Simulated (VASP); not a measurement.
A run of VASP 6.6.1 is set up as follows.

Contents of POSCAR:

```
ZnSnP2
1.0
    4.0052248108      0.0861123334      0.0000000000
    0.0861123334      4.0052248108      0.0000000000
    0.0000000000      0.0000000000      5.6299616826
Zn Sn P
1 1 2
Direct
    0.0000000000      0.0000000000      0.0000000000
    0.5000000000      0.5000000000      0.5000000000
    0.0000000000      0.5000000000      0.2269203651
    0.5000000000      0.0000000000      0.7730796349
```

The input INCAR.step1:

```
SYSTEM = ZnSnP2
  ALGO = Normal
  EDIFF = 1E-5
  ENCUT = 550
  GGA = PE
  GGA_COMPAT = .FALSE.
  ISMEAR = 0
  LASPH = .TRUE.
  LCHARG = .FALSE.
  LREAL = .FALSE.
  LWAVE = .TRUE.
  NBANDS = 26
  NELM = 120
  PREC = Accurate
  SIGMA = 0.01
```

Contents of INCAR.step2:

```
SYSTEM = ZnSnP2
  ALGO = Normal
  EDIFF = 1E-6
  ENCUT = 550
  GGA_COMPAT = .FALSE.
  ISIF = 2
  ISMEAR = 0
  ISTART = 1
  LASPH = .TRUE.
  LCHARG = .FALSE.
  LMIXTAU = .TRUE.
  LREAL = .FALSE.
  LWAVE = .FALSE.
  METAGGA = R2SCAN
  NBANDS = 26
  NELM = 120
  PREC = Accurate
  SIGMA = 0.01
```

File KPOINTS:

```
k-points
0
G
  6 6 4
  0 0 0
```

Potentials or basis: VASP PAW PBE potentials, release 64 (Zn, Sn_d, P).

The run is started by

```bash
$ cat potpaw_PBE.64/Zn/POTCAR potpaw_PBE.64/Sn_d/POTCAR potpaw_PBE.64/P/POTCAR > POTCAR
$ cp INCAR.step1 INCAR
$ mpirun -np 1 vasp_std > vasp.out
$ cp INCAR.step2 INCAR
$ mpirun -np 1 vasp_std > vasp.out
```

(1) What does it give for the band gap on the k mesh?

(2) Estimate the pressure.

(3) What does it give for the largest force?

Answers

(1) 0.74 eV (least direct gap 0.82 eV).

(2) -0.1 GPa.

(3) 0.019 eV/Å.

Caveat: the cell differs from its parent crystal (shear xy strain +4.3%); semilocal functionals underestimate gaps, and a narrow one can read as zero; the PAW data sets were made with another functional, which shifts forces and pressure a little; spin-orbit coupling is left out, which moves the levels of the heavy elements.

Cost: the r2SCAN single point behind this (4 atoms in its input) took 5.4 min of wall time on one MPI rank of Intel Xeon 8259CL. The host was shared with other jobs, which can slow a run.
